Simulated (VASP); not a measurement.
A run of VASP 6.6.1:

Contents of INCAR:

```
SYSTEM = Ge
PREC = Accurate
ENCUT = 500
EDIFF = 1E-6
ISMEAR = -1
SIGMA = 0.05
LREAL = .False.
LASPH = .True.
NELM = 120
ALGO = Normal
ISIF = 2
LWAVE = .False.
LCHARG = .True.
GGA = PS
LELF = .True.
LVHAR = .True.
NBANDS = 21
GGA_COMPAT = .False.
```

Contents of KPOINTS:

```
regular mesh
0
Gamma
  7 7 7
  0 0 0
```

File POSCAR:

```
Ge
1.0
    4.0142188623      0.0000000000      0.0000000000
    2.0071094312      3.4764155111      0.0000000000
    2.0071094312      1.1588051704      3.2775959762
Ge
2
Direct
    0.0000000000      0.0000000000      0.0000000000
    0.2500000000      0.2500000000      0.2500000000
```

Potentials or basis: VASP PAW PBE potentials, release 64 (Ge_d).

Command:

```console
$ cat potpaw_PBE.64/Ge_d/POTCAR > POTCAR
$ mpirun -np 1 vasp_std > vasp.out
```

Hardware: 1 thread of Intel Xeon 8481C (shared host).

Q: How long does it take, and how much memory?

A: It took 26 s on 1 thread of Intel Xeon 8481C (shared host), peak memory 0.16 GiB. Counts: scf iterations 11, k points 20.
